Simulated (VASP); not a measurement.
Runs of VASP 6.6.1 on TiAs. The structure is that of space group Cmmm (No. 65), or close to it. The cells are those of the table. 

```csv
cell,k mesh,smearing,gap on the mesh (eV),pressure (GPa)
"a = 3.079, b = 3.079, c = 3.589 Å, angles 90.0, 90.0, 106.1°, 2 atoms",9 × 9 × 8,fermi-dirac 0.05 eV,none,1.4
"a = 2.977, b = 2.977, c = 3.470 Å, angles 90.0, 90.0, 106.1°, 2 atoms",9 × 9 × 8,fermi-dirac 0.05 eV,none,(a)
"a = 3.039, b = 3.039, c = 3.542 Å, angles 90.0, 90.0, 106.1°, 2 atoms",5 × 5 × 5,fermi-dirac 0.03 eV,none,6.7
"a = 3.039, b = 3.039, c = 3.542 Å, angles 90.0, 90.0, 106.1°, 2 atoms",9 × 9 × 8,fermi-dirac 0.05 eV,none,6.8
```

Alike in all rows: task single point; level PBE; potentials or basis VASP PAW PBE potentials, release 64 (Ti_sv, As); no spin polarisation; cutoff (eV) 500.

**Question.** Fill in the values left out.

**Answer.** (a) 17.2.

Caveats: some runs use coarse meshes; an odd number of electrons without spin polarisation forces a metal; a magnetic or distorted state may lie lower; the cell stands under pressure (at least some runs).

A k mesh can miss the band edges, and the runs leave out spin-orbit coupling on As.

A gap of «none» marks levels without a gap at the run's occupations.

Run times: 4 timed runs behind this (PBE single point; inputs of 2 atoms) took 11 to 44 s of wall time each, on one MPI rank of Intel Xeon (Emerald Rapids) or Intel Xeon 8481C. Launch command: `mpirun -np 1 vasp_std > vasp.out`. The hosts were shared, so the times are rough.
